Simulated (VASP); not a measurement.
# Yb2I (P6/mmm) in VASP: a series of runs

Runs on Yb2I. Level: PBE. Tasks: single point.

All numbers are computed with VASP 6.6.1; they aren't measurements. Logs are shortened: lines on timing, memory, paths and dates and some standing lists are left out, and cuts for length are marked.

## 1. The cell of the first run

Symmetry: P6/mmm, No. 191, hexagonal system. Conventional cell: a = 6.047 Å, b = 6.047 Å, c = 3.770 Å, α = 90.00°, β = 90.00°, γ = 120.00°. Yb (site symmetry -6m2) has 5 Yb at 3.49 to 3.77 Å and 6 I at 3.97 Å within 4.6 Å. I (site symmetry 6/mmm) has 2 I at 3.77 Å and 12 Yb at 3.97 Å within 5.0 Å.

## 2. Single point, PBE

Contents of INCAR:

```
PREC     = Accurate       # precision mode
ENCUT    = 520            # plane-wave cutoff, eV
EDIFF    = 1E-6           # SCF threshold, eV
ISMEAR   = 0              # smearing method
SIGMA    = 0.1            # smearing width, eV
LREAL    = F              # projectors in reciprocal space
LASPH    = T              # aspherical terms in the spheres
NELM     = 100            # most SCF steps
ALGO     = Normal         # electronic algorithm
ISIF     = 2              # what is computed and relaxed
LWAVE    = F              # write WAVECAR
LCHARG   = F              # write CHGCAR
GGA      = PE             # functional
NBANDS   = 34             # bands
```

Contents of KPOINTS:

```
Automatic mesh
0
Gamma
  9 9 12
```

Contents of POSCAR:

```
Yb2I
1.0
    6.0472895006      0.0000000000      0.0000000000
   -3.0236447503      5.2371063315      0.0000000000
    0.0000000000      0.0000000000      3.7695675624
Yb I
2 1
Direct
    0.6666666667      0.3333333333      0.5000000000
    0.3333333333      0.6666666667      0.5000000000
    0.0000000000      0.0000000000      0.0000000000
```

Potentials or basis: VASP PAW PBE potentials, release 64 (Yb, I).

The run is started by

```console
cat potpaw_PBE.64/Yb/POTCAR potpaw_PBE.64/I/POTCAR > POTCAR
mpirun -np 1 vasp_std > vasp.out
```

OUTCAR:

```text
PREC = Accurate
   ENCUT = 520
   EDIFF = 1E-6
   ISMEAR = 0
   LREAL = F
   LASPH = T
   NELM = 100
   ISIF = 2
   GGA = PE

 ion  position               nearest neighbor table
   1  0.667  0.333  0.500-   2 3.49   2 3.49   2 3.49
   2  0.333  0.667  0.500-   1 3.49   1 3.49   1 3.49
   3  0.000  0.000  0.000-

  LATTYP: Found a hexagonal cell.
 ALAT       =     6.0472895006
 C/A-ratio  =     0.6233482889

  Lattice vectors:

 A1 = (   6.0472895006,   0.0000000000,   0.0000000000)
 A2 = (  -3.0236447503,   5.2371063315,   0.0000000000)
 A3 = (   0.0000000000,   0.0000000000,   3.7695675624)

Analysis of symmetry for initial positions (statically):
=====================================================================
 Subroutine PRICEL returns:
 Original cell was already a primitive cell.

 Routine SETGRP: Setting up the symmetry group for a
 hexagonal supercell.

 Subroutine GETGRP returns: Found 24 space group operations
 (whereof 24 operations were pure point group operations)
 out of a pool of 24 trial point group operations.

The static configuration has the point symmetry D_6h.

Analysis of symmetry for dynamics (positions and initial velocities):
=====================================================================
 Subroutine PRICEL returns:
 Original cell was already a primitive cell.

 Routine SETGRP: Setting up the symmetry group for a
 hexagonal supercell.

 Subroutine GETGRP returns: Found 24 space group operations
 (whereof 24 operations were pure point group operations)
 out of a pool of 24 trial point group operations.

The dynamic configuration has the point symmetry D_6h.

 Subroutine INISYM returns: Found 24 space group operations
 (whereof 24 operations are pure point group operations),
 and found     1 'primitive' translations

----------------------------------------------------------------------------------------

                                     Primitive cell

  volume of cell :     119.3833

  direct lattice vectors                    reciprocal lattice vectors
     6.047289501  0.000000000  0.000000000     0.165363342  0.095472570  0.000000000
    -3.023644750  5.237106331  0.000000000     0.000000000  0.190945140  0.000000000
     0.000000000  0.000000000  3.769567562     0.000000000  0.000000000  0.265282419

  length of vectors
     6.047289501  6.047289501  3.769567562     0.190945140  0.190945140  0.265282419

  position of ions in fractional coordinates (direct lattice)
     0.666666667  0.333333333  0.500000000
     0.333333333  0.666666667  0.500000000
     0.000000000  0.000000000  0.000000000

  ion indices of the primitive-cell ions
   primitive index   ion index
                 1           1
                 2           2
                 3           3

----------------------------------------------------------------------------------------

 KPOINTS: Automatic mesh

Automatic generation of k-mesh.
 Grid dimensions read from file:
 generate k-points for:    9    9   12

 Generating k-lattice:

  Cartesian coordinates                     Fractional coordinates (reciprocal lattice)
     0.018373705  0.010608063  0.000000000     0.111111111  0.000000000  0.000000000
     0.000000000  0.021216127  0.000000000     0.000000000  0.111111111  0.000000000
     0.000000000  0.000000000  0.022106868     0.000000000  0.000000000  0.083333333

  Length of vectors
     0.021216127  0.021216127  0.022106868

  Shift w.r.t. Gamma in fractional coordinates (k-lattice)
     0.000000000  0.000000000  0.000000000

 Subroutine IBZKPT returns following result:
 ===========================================

 Found     84 irreducible k-points:

 Following reciprocal coordinates:
            Coordinates               Weight
  0.000000  0.000000  0.000000      1.000000
  0.111111 -0.000000  0.000000      6.000000
  0.222222  0.000000  0.000000      6.000000
  0.333333  0.000000  0.000000      6.000000
  0.444444  0.000000  0.000000      6.000000
  0.111111  0.111111  0.000000      6.000000
[... 16 lines left out ...]
  0.333333  0.222222  0.083333     24.000000
  0.333333  0.333333  0.083333      4.000000
 [... further k-points ...]
   k-points           NKPTS =     84   k-points in BZ     NKDIM =     84   number of bands    NBANDS=     34
   number of dos      NEDOS =    301   number of ions     NIONS =      3
   total plane-waves  NPLWV =  64512
   dimension x,y,z NGX =    48 NGY =   48 NGZ =   28
   dimension x,y,z NGXF=    96 NGYF=   96 NGZF=   56
   ions per type =               2   1
   NGX,Y,Z   is equivalent  to a cutoff of  13.20, 13.20, 12.35 a.u.
   NGXF,Y,Z  is equivalent  to a cutoff of  26.39, 26.39, 24.70 a.u.
 SYSTEM =  unknown system
   PREC   = accura    normal or accurate (medium, high low for compatibility)
   ISTART =      0    job   : 0-new  1-cont  2-samecut
   ICHARG =      2    charge: 1-file 2-atom 10-const
   ISPIN  =      1    spin polarized calculation?
   LNONCOLLINEAR =      F non collinear calculations
   LSORBIT =      F    spin-orbit coupling
   LASPH  =      T    aspherical Exc in radial PAW
   ENCUT  =  520.0 eV  38.22 Ry    6.18 a.u.  11.24 11.24  7.01*2*pi/ulx,y,z
   NELM   =    100;   NELMIN=  2; NELMDL= -5     # of ELM steps
   EDIFF  = 0.1E-05   stopping-criterion for ELM
   LREAL  =      F    real-space projection
   EDIFFG = 0.1E-04   stopping-criterion for IOM
   NSW    =      0    number of steps for IOM
   IBRION =     -1    ionic relax: 0-MD 1-quasi-New 2-CG
   NFREE  =      0    steps in history (QN), initial steepest desc. (CG)
   ISIF   =      2    stress and relaxation
   ISYM   =      2    0-nonsym 1-usesym 2-fastsym
   POTIM  = 0.5000    time-step for ionic-motion
   TEBEG  =    0.0;   TEEND  =   0.0 temperature during run
   PSTRESS=    0.0 pullay stress
   NELECT =      55.0000    total number of electrons
   NUPDOWN=      -1.0000    fix difference up-down
   EMIN   =  10.00;   EMAX   =-10.00  energy-range for DOS
   EFERMI =   0.00;   METHOD = LEGACY
   ISMEAR =     0;   SIGMA  =   0.10  broadening in eV -4-tet -1-fermi 0-gaus
   EFERMI_NEDOS =   21; number of points for ismear=-14 and -15
   IALGO  =     38    algorithm
   IMIX   =      4    mixing-type and parameters
     AMIX     =   0.40;   BMIX     =  1.00
     AMIX_MAG =   1.60;   BMIX_MAG =  1.00
  volume/ion in A,a.u.               =      39.79       268.55
  Fermi-wavevector in a.u.,A,eV,Ry     =   1.264390  2.389351 21.751402  1.598683
  Thomas-Fermi vector in A             =   2.397698
   LORBIT       =      0    0 simple, 1 ext, 2 COOP (PROOUT), +10 PAW based schemes
   GGA     = PE    functional components
   LHFCALC =     F    Hartree Fock is set to
   AEXX    =    0.0000 exact exchange contribution
   IVDW    =     0    specifies the selected vdW correction
   LEPSILON=     F    determine dielectric tensor
   LRPA    =     F    only Hartree local field effects (RPA)
 non-spin polarized calculation
 Gauss-broadening in eV      SIGMA  =   0.10
  energy-cutoff  :      520.00
  volume of cell :      119.38
 maximum number of plane-waves:      3260
 NGX is ok and might be reduce to    48
   NGX = 23   NGY = 23   NGZ = 15

 number of electron      55.0000000 magnetization

 Free energy of the ion-electron system (eV)
  ---------------------------------------------------
  ext. energy  EPLUGINS =         0.00000000
  ---------------------------------------------------
  free energy    TOTEN  =        -8.91132401 eV

  energy without entropy =       -8.89677032  energy(sigma->0) =       -8.90404717

 E-fermi :   2.6929     XC(G=0):  -8.7984

 val. band max:        2.6867983985   @ k =   0.3333   0.3333   0.3333
 cond. band min:       2.7059401296   @ k =   0.3333   0.0000   0.2500
 fundamental gap:      0.0191417311
 Fermi energy:         2.6929085255

 k-point     1 :       0.0000    0.0000    0.0000
  band No.  band energies     occupation
      1     -49.3056      2.00000
      2     -49.2867      2.00000
      3     -21.8243      2.00000
      4     -21.8243      2.00000
      5     -21.6357      2.00000
      6     -21.6118      2.00000
[... 26 lines left out ...]
     33       6.1789      0.00000
     34       6.2374      0.00000

 k-point     2 :       0.1111   -0.0000    0.0000
  band No.  band energies     occupation
      1     -49.3051      2.00000
      2     -49.2872      2.00000
      3     -21.8264      2.00000
      4     -21.8196      2.00000
      5     -21.6345      2.00000
      6     -21.6168      2.00000
[... 26 lines left out ...]
     33       6.1995      0.00000
     34       6.2312      0.00000

 k-point     3 :       0.2222    0.0000    0.0000
  band No.  band energies     occupation
      1     -49.3036      2.00000
      2     -49.2886      2.00000
      3     -21.8315      2.00000
      4     -21.8067      2.00000
      5     -21.6312      2.00000
      6     -21.6307      2.00000
[... 26 lines left out ...]
     33       6.0869      0.00000
     34       6.2631      0.00000

 k-point     4 :       0.3333    0.0000    0.0000
  band No.  band energies     occupation
      1     -49.3016      2.00000
      2     -49.2907      2.00000
      3     -21.8370      2.00000
      4     -21.7890      2.00000
      5     -21.6493      2.00000
      6     -21.6264      2.00000
[... 26 lines left out ...]
     33       5.9842      0.00000
     34       6.0025      0.00000

 k-point     5 :       0.4444    0.0000    0.0000
  band No.  band energies     occupation
      1     -49.2996      2.00000
      2     -49.2926      2.00000
      3     -21.8405      2.00000
      4     -21.7744      2.00000
      5     -21.6646      2.00000
      6     -21.6219      2.00000
[... 621 lines left out ...]
 k-point    22 :       0.2222    0.2222    0.0833
  band No.  band energies     occupation
      1     -49.3001      2.00000
      2     -49.2916      2.00000
      3     -21.8420      2.00000
      4     -21.7706      2.00000
      5     -21.6659      2.00000
      6     -21.6337      2.00000
[... 26 lines left out ...]
     33       5.9483      0.00000
     34       6.0874      0.00000

 k-point    23 :       0.3333    0.2222    0.0833
  band No.  band energies     occupation
      1     -49.2980      2.00000
      2     -49.2937      2.00000
      3     -21.8463      2.00000
      4     -21.7482      2.00000
      5     -21.6886      2.00000
      6     -21.6288      2.00000
[... 26 lines left out ...]
     33       6.0600      0.00000
     34       6.2781      0.00000

 k-point    24 :       0.3333    0.3333    0.0833
  band No.  band energies     occupation
      1     -49.2959      2.00000
      2     -49.2959      2.00000
      3     -21.8488      2.00000
      4     -21.7184      2.00000
      5     -21.7184      2.00000
      6     -21.6237      2.00000
[... 26 lines left out ...]
     33       6.3263      0.00000
     34       6.4213      0.00000

 [... further k-points ...]
[... 5 lines left out ...]
  --------------------------------------------------------------------------------------
  -------------------------------------------------------------------------------------
  Total        2.7829397      2.7829397      1.1579443      0.0000000     -0.0000000      0.0000000
  in kB       37.3482880     37.3482880     15.5401266      0.0000000     -0.0000000      0.0000000
  external PRESSURE =      30.0789008 kB  Pullay stress =       0.0000000 kB

 VOLUME and BASIS-vectors are now :
 -----------------------------------------------------------------------------
  energy-cutoff  :      520.00
  volume of cell :      119.38
      direct lattice vectors                 reciprocal lattice vectors
     6.047289501  0.000000000  0.000000000     0.165363342  0.095472570  0.000000000
    -3.023644750  5.237106331  0.000000000     0.000000000  0.190945140  0.000000000
     0.000000000  0.000000000  3.769567562     0.000000000  0.000000000  0.265282419

 POSITION                                       TOTAL-FORCE (eV/Angst)
 -----------------------------------------------------------------------------------
      3.02364      1.74570      1.88478        -0.000000     -0.000000      0.000000
     -0.00000      3.49140      1.88478         0.000000      0.000000     -0.000000
      0.00000      0.00000      0.00000         0.000000     -0.000000      0.000000
 -----------------------------------------------------------------------------------
    total drift:                               -0.000000      0.000000     -0.000000

  FREE ENERGIE OF THE ION-ELECTRON SYSTEM (eV)
  ---------------------------------------------------
  free  energy   TOTEN  =        -8.9113240081 eV

  energy  without entropy=       -8.8967703250  energy(sigma->0) =       -8.90404717
```

Wall time 17 min (1 thread of Intel Xeon Platinum 8375C at 2.90GHz (Ice Lake), shared host); peak memory 0.48 GiB.

Results:

```yaml
Free_energy: -8.9113 eV
Pressure: 3.0 GPa
```

Caveat: spin-orbit coupling is left out, which moves the levels of the heavy elements; an odd number of electrons without spin polarisation forces a metal; a magnetic or distorted state may lie lower; without U or exact exchange the f levels are misplaced, which can close gaps and shift moments and volumes. Spin polarisation is off, so any magnetic state and its effect on volume and gap are missing.

## 3. Single point, PBE

Contents of INCAR:

```
  PREC = Accurate
  ENCUT = 520
  EDIFF = 1E-7
  ISMEAR = 0
  SIGMA = 0.1
  LREAL = False
  LASPH = True
  NELM = 100
  ALGO = Normal
  ISIF = 2
  LWAVE = False
  LCHARG = True
  GGA = PE
  LELF = True
  LVHAR = True
  NBANDS = 34
```

Contents of KPOINTS:

```
regular mesh
0
Gamma
  9 9 12
```

POSCAR is that of step 2.

Potentials or basis: VASP PAW PBE potentials, release 64 (Yb, I).

The run is started by

```console
cat potpaw_PBE.64/Yb/POTCAR potpaw_PBE.64/I/POTCAR > POTCAR
mpirun -np 1 vasp_std > vasp.out
```

It took 23 min on 1 thread of Intel Xeon Platinum 8375C at 2.90GHz (Ice Lake), shared host; peak memory 0.48 GiB.

Results (log left out):

- Free energy: -8.9109 eV
- Pressure: -0.4 GPa

Levels at points of the mesh, in eV from the Fermi level:
```tsv
k point	band 25	band 26	band 27	band 28	band 29	band 30
(0.00, 0.00, 0.00)	-0.28	-0.27	-0.26	0.28	0.71	0.71
(0.00, 0.00, 0.50)	-0.27	-0.26	0.12	0.34	0.34	0.38
```

Caveat: spin-orbit coupling is left out, which moves the levels of the heavy elements; an odd number of electrons without spin polarisation forces a metal; a magnetic or distorted state may lie lower; without U or exact exchange the f levels are misplaced, which can close gaps and shift moments and volumes.
